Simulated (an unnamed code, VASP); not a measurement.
# La2O3 in VASP and in the unnamed code

```
La O
1.0
     3.94045    0.00000    0.00000
    -1.97023    3.41253    0.00000
     0.00000    0.00000    6.18736
La O
2 3
Direct
  0.66667 0.33333 0.75263
  0.33333 0.66667 0.24737
  0.66667 0.33333 0.35470
  0.33333 0.66667 0.64530
  0.00000 0.00000 0.00000
```

Alike in both runs: task relaxation of cell and atoms; functional LDA; k mesh 9 × 9 × 4; occupations gaussian, width 0.02 eV; no spin polarisation.

|  | VASP | unnamed code |
| --- | --- | --- |
| version | VASP 6.6.1 | unnamed code |
| potentials or method | VASP PAW LDA potentials, release 64 (La, O) | scalar-relativistic, plane waves, PAW |
| plane-wave cutoff (eV) | 600 | 420 |
| valence electrons in the cell | 40 | 40 |

The unnamed code gave:

```
gap on the k mesh at the Fermi level, each at its own relaxed structure (eV)  : 3.76
relaxed volume (Å³/atom)                                                      : 15.54
relaxed length of the cell vector where the two differ most in proportion (Å) : 5.951
```

What did VASP give for the same quantities?

gap on the k mesh at the Fermi level, each at its own relaxed structure (eV): 3.75; relaxed volume (Å³/atom): 15.51; relaxed length of the cell vector where the two differ most in proportion (Å): 5.942.

LDA's correlation is that of Perdew and Zunger in VASP and of Perdew and Wang (1992) in the unnamed code.

Neither program's run includes spin-orbit coupling.

How long it took:

|  | VASP | unnamed code |
| --- | --- | --- |
| wall time | not given | 17 s |
| run on | 1 core | 2 threads |
| processor | Intel Xeon Platinum 8488C (Sapphire Rapids) | Intel Xeon 6975P-C (Granite Rapids) |
| launch command | `mpirun -np 1 vasp_std > vasp.out` | `dft run input.yaml --threads 2 --pin off --max-ram 5120MiB --backend cpu --events-out ev --progress --plain --runs-dir out` |

Each run was timed once on a shared host, so it is rough. The unnamed code's time covers its whole relaxation, of 10 steps. The unnamed code was a development build.
